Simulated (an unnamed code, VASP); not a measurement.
# Two plane-wave programs on Cd3Se2S

```
CELL_PARAMETERS angstrom
-2.15942 2.15942 9.14979
2.15942 -2.15942 9.14979
2.15942 2.15942 -9.14979
ATOMIC_POSITIONS crystal
Cd 0.82784 0.82784 0.00000
Cd 0.50000 0.50000 0.00000
Cd 0.17216 0.17216 0.00000
Se 0.41386 0.91386 0.50000
Se 0.08614 0.58614 0.50000
S 0.75000 0.25000 0.50000
```

Alike in both runs: functional PBE; k mesh 10 × 10 × 10; occupations gaussian, width 0.02 eV; no spin polarisation.

The unnamed code relaxed the structure, and its values are those at the end. VASP's run is a single point on that final structure, the one shown.

```csv
,VASP,unnamed code
version,VASP 6.6.1,unnamed code
potentials or method,"VASP PAW PBE potentials, release 64 (Cd, Se, S)","scalar-relativistic, plane waves, PAW"
plane-wave cutoff (eV),520,420
valence electrons in the cell,54,98
```

```csv
,VASP,unnamed code,unnamed code less VASP
gap on the k mesh at the Fermi level (eV),0.63,0.63,+0.001
least direct gap on the mesh (eV),0.63,0.63,+0.001
pressure (GPa),0.3,0.0,-0.27
```

The functional is the same, so the differences come from potentials, cutoffs and numerics. VASP's potentials hold 54 valence electrons a cell and the unnamed code's 98, so a difference there can come from the potentials and not from the codes.

Run times:

- unnamed code: 9.8 min of wall time on 1 thread of an Intel Xeon at 2.5 GHz (Skylake/Cascade Lake), started by `dft run input.yaml --threads 1 --pin off --max-ram 2560MiB --backend cpu --events-out ev --progress --plain --runs-dir out`.

Each time is that of a single run on a shared host, so it is rough. The unnamed code's time covers its whole relaxation, of 4 steps. The unnamed code was a development build.
